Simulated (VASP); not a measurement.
# Eu (P6_3/mmc) in VASP: single point with PBE

Aim: the single point of Eu with PBE.

Everything below comes from runs of VASP 6.6.1. Logs are shortened: lines on timing, memory, paths and dates and some standing lists are left out, and cuts for length are marked.

### 1 The cell of the first run

Symmetry: P6_3/mmc, No. 194, hexagonal system. Conventional cell: a = 3.881 Å, b = 3.881 Å, c = 6.316 Å, α = 90.00°, β = 90.00°, γ = 120.00°. Eu (site symmetry -6m2) has 12 Eu at 3.87 to 3.88 Å within 5.1 Å.

This isn't the form of Eu at room conditions, which is bcc.

### 2 Single point, PBE, collinear spin, ferromagnetic start

INCAR

```
SYSTEM = Eu
ALGO     = Fast           ! electronic algorithm
EDIFF    = 1E-6           ! SCF threshold, eV
ENCUT    = 520            ! plane-wave cutoff, eV
GGA      = PE             ! functional
ISIF     = 2              ! what is computed and relaxed
ISMEAR   = 0              ! smearing method
ISPIN    = 2              ! spin polarisation
LASPH    = .True.         ! aspherical terms in the spheres
LCHARG   = .False.        ! write CHGCAR
LMAXMIX  = 6              ! l up to which the mixer works
LORBIT   = 11             ! projections on sites
LREAL    = .False.        ! projectors in reciprocal space
LWAVE    = .False.        ! write WAVECAR
MAGMOM   = 7 7            ! initial moments
NBANDS   = 28             ! bands
NELM     = 150            ! most SCF steps
PREC     = Accurate       ! precision mode
SIGMA    = 0.05           ! smearing width, eV
```

KPOINTS

```
k-points
0
Gamma
  6 6 4
  0 0 0
```

POSCAR

```
Eu
1.0
    3.8811087676      0.0000000000      0.0000000000
   -1.9405543838      3.3611387876      0.0000000000
    0.0000000000      0.0000000000      6.3164533252
Eu
2
Direct
    0.3333333333      0.6666666667      0.7500000000
    0.6666666667      0.3333333333      0.2500000000
```

Potentials or basis: VASP PAW PBE potentials, release 64 (Eu).

Command:

```bash
$ cat potpaw_PBE.64/Eu/POTCAR > POTCAR
$ mpirun -np 1 vasp_std > vasp.out
```

OUTCAR:

```text
SYSTEM = Eu
   EDIFF = 1E-6
   ENCUT = 520
   GGA = PE
   ISIF = 2
   ISMEAR = 0
   ISPIN = 2
   LASPH = .True.
   LORBIT = 11
   LREAL = .False.
   NELM = 150
   PREC = Accurate

 ion  position               nearest neighbor table
   1  0.333  0.667  0.750-
   2  0.667  0.333  0.250-

  LATTYP: Found a hexagonal cell.
 ALAT       =     3.8811087676
 C/A-ratio  =     1.6274868094

  Lattice vectors:

 A1 = (   3.8811087676,   0.0000000000,   0.0000000000)
 A2 = (  -1.9405543838,   3.3611387876,   0.0000000000)
 A3 = (   0.0000000000,   0.0000000000,   6.3164533252)

Analysis of symmetry for initial positions (statically):
=====================================================================
 Subroutine PRICEL returns:
 Original cell was already a primitive cell.

 Routine SETGRP: Setting up the symmetry group for a
 hexagonal supercell.

 Subroutine GETGRP returns: Found 24 space group operations
 (whereof 12 operations were pure point group operations)
 out of a pool of 24 trial point group operations.

The static configuration has the point symmetry D_3d.
 The point group associated with its full space group is D_6h.

Analysis of symmetry for dynamics (positions and initial velocities):
=====================================================================
 Subroutine PRICEL returns:
 Original cell was already a primitive cell.

 Routine SETGRP: Setting up the symmetry group for a
 hexagonal supercell.

 Subroutine GETGRP returns: Found 24 space group operations
 (whereof 12 operations were pure point group operations)
 out of a pool of 24 trial point group operations.

The dynamic configuration has the point symmetry D_3d.
 The point group associated with its full space group is D_6h.

Analysis of structural, dynamic, and magnetic symmetry:
=====================================================================
 Subroutine PRICEL returns:
 Original cell was already a primitive cell.

 Routine SETGRP: Setting up the symmetry group for a
 hexagonal supercell.

 Subroutine GETGRP returns: Found 24 space group operations
 (whereof 12 operations were pure point group operations)
 out of a pool of 24 trial point group operations.

The overall configuration has the point symmetry D_3d.
 The point group associated with its full space group is D_6h.

 Subroutine INISYM returns: Found 24 space group operations
 (whereof 12 operations are pure point group operations),
 and found     1 'primitive' translations

----------------------------------------------------------------------------------------

                                     Primitive cell

  volume of cell :      82.3978

  direct lattice vectors                    reciprocal lattice vectors
     3.881108768  0.000000000  0.000000000     0.257658329  0.148759106  0.000000000
    -1.940554384  3.361138788  0.000000000     0.000000000  0.297518211  0.000000000
     0.000000000  0.000000000  6.316453325     0.000000000  0.000000000  0.158316693

  length of vectors
     3.881108768  3.881108768  6.316453325     0.297518211  0.297518211  0.158316693

  position of ions in fractional coordinates (direct lattice)
     0.333333333  0.666666667  0.750000000
     0.666666667  0.333333333  0.250000000

  ion indices of the primitive-cell ions
   primitive index   ion index
                 1           1
                 2           2

----------------------------------------------------------------------------------------

 KPOINTS: k-points

Automatic generation of k-mesh.
 Grid dimensions read from file:
 generate k-points for:    6    6    4

 Generating k-lattice:

  Cartesian coordinates                     Fractional coordinates (reciprocal lattice)
     0.042943055  0.024793184  0.000000000     0.166666667  0.000000000  0.000000000
     0.000000000  0.049586369  0.000000000     0.000000000  0.166666667  0.000000000
     0.000000000  0.000000000  0.039579173     0.000000000  0.000000000  0.250000000

  Length of vectors
     0.049586369  0.049586369  0.039579173

  Shift w.r.t. Gamma in fractional coordinates (k-lattice)
     0.000000000  0.000000000  0.000000000

 Subroutine IBZKPT returns following result:
 ===========================================

 Found     21 irreducible k-points:

 Following reciprocal coordinates:
            Coordinates               Weight
  0.000000  0.000000  0.000000      1.000000
  0.166667  0.000000  0.000000      6.000000
  0.333333  0.000000  0.000000      6.000000
  0.500000  0.000000  0.000000      3.000000
  0.166667  0.166667  0.000000      6.000000
  0.333333  0.166667  0.000000     12.000000
[... 13 lines left out ...]
  0.333333  0.166667  0.500000     12.000000
  0.333333  0.333333  0.500000      2.000000
   k-points           NKPTS =     21   k-points in BZ     NKDIM =     21   number of bands    NBANDS=     28
   number of dos      NEDOS =    301   number of ions     NIONS =      2
   total plane-waves  NPLWV =  43200
   dimension x,y,z NGX =    30 NGY =   30 NGZ =   48
   dimension x,y,z NGXF=    60 NGYF=   60 NGZF=   96
   ions per type =               2
   NGX,Y,Z   is equivalent  to a cutoff of  12.85, 12.85, 12.63 a.u.
   NGXF,Y,Z  is equivalent  to a cutoff of  25.70, 25.70, 25.27 a.u.
 SYSTEM =  Eu
   PREC   = accura    normal or accurate (medium, high low for compatibility)
   ISTART =      0    job   : 0-new  1-cont  2-samecut
   ICHARG =      2    charge: 1-file 2-atom 10-const
   ISPIN  =      2    spin polarized calculation?
   LNONCOLLINEAR =      F non collinear calculations
   LSORBIT =      F    spin-orbit coupling
   LASPH  =      T    aspherical Exc in radial PAW
   ENCUT  =  520.0 eV  38.22 Ry    6.18 a.u.   7.22  7.22 11.74*2*pi/ulx,y,z
   NELM   =    150;   NELMIN=  2; NELMDL= -5     # of ELM steps
   EDIFF  = 0.1E-05   stopping-criterion for ELM
   LREAL  =      F    real-space projection
   EDIFFG = 0.1E-04   stopping-criterion for IOM
   NSW    =      0    number of steps for IOM
   IBRION =     -1    ionic relax: 0-MD 1-quasi-New 2-CG
   NFREE  =      0    steps in history (QN), initial steepest desc. (CG)
   ISIF   =      2    stress and relaxation
   ISYM   =      2    0-nonsym 1-usesym 2-fastsym
   POTIM  = 0.5000    time-step for ionic-motion
   TEBEG  =    0.0;   TEEND  =   0.0 temperature during run
   PSTRESS=    0.0 pullay stress
   NELECT =      34.0000    total number of electrons
   NUPDOWN=      -1.0000    fix difference up-down
   EMIN   =  10.00;   EMAX   =-10.00  energy-range for DOS
   EFERMI =   0.00;   METHOD = LEGACY
   ISMEAR =     0;   SIGMA  =   0.05  broadening in eV -4-tet -1-fermi 0-gaus
   EFERMI_NEDOS =   21; number of points for ismear=-14 and -15
   IALGO  =     68    algorithm
   IMIX   =      4    mixing-type and parameters
     AMIX     =   0.40;   BMIX     =  1.00
     AMIX_MAG =   1.60;   BMIX_MAG =  1.00
  volume/ion in A,a.u.               =      41.20       278.02
  Fermi-wavevector in a.u.,A,eV,Ry     =   1.218791  2.303181 20.210799  1.485452
  Thomas-Fermi vector in A             =   2.354065
   LORBIT       =     11    0 simple, 1 ext, 2 COOP (PROOUT), +10 PAW based schemes
   GGA     = PE    functional components
   LHFCALC =     F    Hartree Fock is set to
   AEXX    =    0.0000 exact exchange contribution
   IVDW    =     0    specifies the selected vdW correction
   LEPSILON=     F    determine dielectric tensor
   LRPA    =     F    only Hartree local field effects (RPA)
 spin polarized calculation
 RMM-DIIS sequential band-by-band and
 Gauss-broadening in eV      SIGMA  =   0.05
  energy-cutoff  :      520.00
  volume of cell :       82.40
 maximum number of plane-waves:      2240
 NGX is ok and might be reduce to    30

 number of electron      33.9999994 magnetization      15.0374125

 Free energy of the ion-electron system (eV)
  ---------------------------------------------------
  ext. energy  EPLUGINS =         0.00000000
  ---------------------------------------------------
  free energy    TOTEN  =       -22.92857822 eV

  energy without entropy =      -22.92324348  energy(sigma->0) =      -22.92591085

 E-fermi :   2.0893     XC(G=0):  -8.8947

 val. band max:        2.0773537213   @ k =   0.3333   0.0000   0.2500
 cond. band min:       2.0922731090   @ k =   0.3333   0.3333   0.5000
 fundamental gap:      0.0149193878
 Fermi energy:         2.0893375335

 spin component 1

 k-point     1 :       0.0000    0.0000    0.0000
  band No.  band energies     occupation
      1     -39.4531      1.00000
      2     -39.4171      1.00000
      3     -18.4750      1.00000
      4     -18.0593      1.00000
      5     -18.0593      1.00000
      6     -17.9959      1.00000
[... 20 lines left out ...]
     27       3.9692      0.00000
     28       3.9999      0.00000
[... 590 lines left out ...]
 k-point    21 :       0.3333    0.3333    0.5000
  band No.  band energies     occupation
      1     -39.4091      1.00000
      2     -39.4091      1.00000
      3     -18.3751      1.00000
      4     -18.3751      1.00000
      5     -18.2756      1.00000
      6     -18.2756      1.00000
[... 20 lines left out ...]
     27       2.6214      0.00000
     28       2.6214      0.00000
 Fermi energy:         2.0893375335

 spin component 2

 k-point     1 :       0.0000    0.0000    0.0000
  band No.  band energies     occupation
      1     -36.2984      1.00000
      2     -36.2522      1.00000
      3     -16.2086      1.00000
      4     -15.6997      1.00000
      5     -15.6997      1.00000
      6     -15.6218      1.00000
[... 20 lines left out ...]
     27       6.7379      0.00000
     28       6.7462      0.00000
[... 590 lines left out ...]
 k-point    21 :       0.3333    0.3333    0.5000
  band No.  band energies     occupation
      1     -36.2418      1.00000
      2     -36.2418      1.00000
      3     -16.0868      1.00000
      4     -16.0868      1.00000
      5     -15.9702      1.00000
      6     -15.9702      1.00000
[... 20 lines left out ...]
     27       6.6624      0.00000
     28       6.6625      0.00000

------------------------ aborting loop because EDIFF is reached ----------------------------------------

  FORCE on cell =-STRESS in cart. coord.  units (eV):
  Direction    XX          YY          ZZ          XY          YZ          ZX
  --------------------------------------------------------------------------------------
  -------------------------------------------------------------------------------------
  Total        0.0072542      0.0072542     -0.1677986      0.0000000      0.0000000      0.0000000
  in kB        0.1410536      0.1410536     -3.2627477      0.0000000      0.0000000      0.0000000
  external PRESSURE =      -0.9935469 kB  Pullay stress =       0.0000000 kB

 VOLUME and BASIS-vectors are now :
 -----------------------------------------------------------------------------
  energy-cutoff  :      520.00
  volume of cell :       82.40
      direct lattice vectors                 reciprocal lattice vectors
     3.881108768  0.000000000  0.000000000     0.257658329  0.148759106  0.000000000
    -1.940554384  3.361138788  0.000000000     0.000000000  0.297518211  0.000000000
     0.000000000  0.000000000  6.316453325     0.000000000  0.000000000  0.158316693

 POSITION                                       TOTAL-FORCE (eV/Angst)
 -----------------------------------------------------------------------------------
     -0.00000      2.24076      4.73734         0.000000      0.000000      0.000000
      1.94055      1.12038      1.57911        -0.000000      0.000000      0.000000
 -----------------------------------------------------------------------------------
    total drift:                                0.000000     -0.000000      0.000000

  FREE ENERGIE OF THE ION-ELECTRON SYSTEM (eV)
  ---------------------------------------------------
  free  energy   TOTEN  =       -22.9285782249 eV

  energy  without entropy=      -22.9232434826  energy(sigma->0) =      -22.92591085

 total charge

# of ion       s       p       d       f       tot
--------------------------------------------------
    1        2.085   5.706   0.322   6.626  14.739
    2        2.085   5.706   0.322   6.626  14.739
--------------------------------------------------
tot          4.170  11.413   0.643  13.252  29.478

 magnetization (x)

# of ion       s       p       d       f       tot
--------------------------------------------------
    1       -0.001  -0.085   0.190   6.624   6.728
    2       -0.001  -0.085   0.190   6.624   6.728
--------------------------------------------------
tot         -0.002  -0.169   0.380  13.248  13.457
```

Run time: 24 min. Hardware: 1 thread of Intel Xeon 8259CL, shared host; peak memory 0.29 GiB.

What came out:

| Quantity | Value |
| --- | --- |
| Free energy | -22.9286 eV |
| Pressure | -0.1 GPa |
| Net moment | 15.04 μB per cell |
| Site moments | Eu +6.73 μB |
| Valence electrons inside the program's atomic spheres | Eu 14.74 |

Stress tensor (GPa, compression positive):
```
 0.01  0.00  0.00
 0.00  0.01  0.00
 0.00  0.00 -0.33
```

Levels at points of the mesh, in eV from the Fermi level:
Spin up:
| k point | band 21 | band 22 | band 23 | band 24 | band 25 | band 26 | band 27 | band 28 |
| --- | --- | --- | --- | --- | --- | --- | --- | --- |
| (0.00, 0.00, 0.00) | -0.33 | -0.33 | -0.30 | -0.29 | 0.70 | 1.86 | 1.88 | 1.91 |
| (0.50, 0.00, 0.00) | -0.30 | -0.30 | -0.29 | -0.29 | -0.24 | 0.12 | 1.84 | 1.91 |
| (0.00, 0.00, 0.50) | -0.30 | -0.30 | -0.29 | -0.29 | 0.96 | 0.96 | 1.81 | 1.81 |
| (0.50, 0.00, 0.50) | -0.30 | -0.30 | -0.29 | -0.29 | 0.20 | 0.20 | 1.41 | 1.82 |
Spin down:
| k point | band 8 | band 9 | band 10 | band 11 | band 12 | band 13 |
| --- | --- | --- | --- | --- | --- | --- |
| (0.00, 0.00, 0.00) | -17.71 | -3.40 | -0.80 | 1.71 | 2.87 | 2.90 |
| (0.50, 0.00, 0.00) | -17.79 | -0.51 | -0.06 | 0.28 | 1.17 | 2.30 |
| (0.00, 0.00, 0.50) | -17.75 | -2.12 | -2.12 | 1.86 | 1.86 | 2.91 |
| (0.50, 0.00, 0.50) | -17.85 | -0.54 | -0.54 | 1.19 | 1.19 | 2.28 |

Caveat: spin-orbit coupling is left out, which moves the levels of the heavy elements; semilocal functionals describe open f shells poorly, which spoils levels, moments and volumes. The state reached can hang on the start; a lower one may exist.
